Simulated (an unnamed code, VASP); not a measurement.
**One calculation of CsI, two programs**

```xyz
2
Lattice="4.4781 -0.0010 0.0913 -0.0010 4.4782 -0.0035 0.0913 -0.0035 4.5348" Properties=species:S:1:pos:R:3 pbc="T T T"
Cs   -0.0329    0.0483   -0.0085
I     2.3171    2.1886    2.3199
```

Change from the starting cell: all atoms moved at random, cell strained at random.

Alike in both runs: task single point; functional PBEsol; k mesh 6 × 6 × 6; occupations gaussian, width 0.02 eV; no spin polarisation.

```csv
,VASP,unnamed code
version,VASP 6.6.1,unnamed code
potentials or method,"VASP PAW PBE potentials, release 64 (Cs_sv, I), cutoff 500 eV","scalar-relativistic, plane waves, PAW"
valence electrons in the cell,16,26
```

```csv
,VASP,unnamed code,unnamed code less VASP
gap on the k mesh at the Fermi level (eV),3.83,3.85,+0.015
least direct gap on the mesh (eV),3.91,3.92,+0.011
pressure (GPa),0.2,0.2,-0.06
"traceless stress, the component that is largest in VASP (GPa)",-0.32,-0.31,+0.008
rms of the force components (eV/Å),0.059,0.058,-0.0012
```

VASP's potentials were made for PBE, not for PBEsol. Atom by atom the forces differ by 0.001 eV/Å (rms over components). With one functional, cell and mesh, what is left measures potentials, basis and numerics. VASP's potentials hold 16 valence electrons a cell and the unnamed code's 26, so a difference there can come from the potentials and not from the codes.

Spin-orbit coupling is off throughout.

Cost of the runs:

|  | VASP | unnamed code |
| --- | --- | --- |
| wall time | not given | 22 s |
| run on | 1 core | 1 thread |
| processor | Intel Xeon 8259CL | not recorded |
| launch command | `mpirun -np 1 vasp_std > vasp.out` | `dft run input.yaml --threads 1 --pin off --max-ram 1331MiB --backend cpu --events-out ev --progress --plain --runs-dir out` |

Each run was timed once on a host shared with other jobs, which can slow it. A time includes anything else that the run computed. The unnamed code was a development build.
